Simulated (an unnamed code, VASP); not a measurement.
## Two plane-wave programs on ZrB

```
Zr B
1.0
     1.59563    0.92124    6.28794
    -1.59563    0.92124    6.28794
     0.00000   -1.84248    6.28794
Zr B
2 2
Cartesian
  0.0000 0.0000 17.1434
  0.0000 0.0000 1.7204
  0.0000 0.0000 12.5709
  0.0000 0.0000 6.2929
```

Change from the starting cell: species swapped into the TePt type (R-3m, No. 166).

Alike in both runs: functional PBE; k mesh 7 × 7 × 7; occupations gaussian, width 0.2 eV; no spin polarisation.

The unnamed code relaxed the structure, and its values are those at the end. VASP's run is a single point on that final structure, the one shown.

|  | VASP | unnamed code |
| --- | --- | --- |
| version | VASP 6.6.1 | unnamed code |
| potentials or method | VASP PAW PBE potentials, release 64 (Zr_sv, B) | scalar-relativistic, plane waves, PAW |
| plane-wave cutoff (eV) | 520 | 420 |
| valence electrons in the cell | 30 | 30 |

```tsv
	VASP	unnamed code	unnamed code less VASP
gap on the k mesh at the Fermi level (eV)	none	none	-
pressure (GPa)	0.5	0.4	-0.08
rms of the force components (eV/Å)	0.004	0.001	-0.0033
```

A gap of «none» marks a metal or a gap that the smearing closes. With one functional, cell and mesh, what is left measures potentials, basis and numerics.

Run times:

|  | unnamed code | VASP |
| --- | --- | --- |
| wall time | 18 s | not given |
| run on | 1 thread | 1 core |
| processor | Arm Neoverse V2 | Intel Xeon Platinum 8375C (Ice Lake) |
| launch command | `dft run input.yaml --threads 1 --pin off --max-ram 2560MiB --backend cpu --events-out ev --progress --plain --runs-dir out` | `mpirun -np 1 vasp_std > vasp.out` |

Each run was timed once on a host shared with other jobs, which can slow it. The unnamed code's time covers its whole relaxation, of 9 steps. The unnamed code was a development build. These times show the scale of the cost.
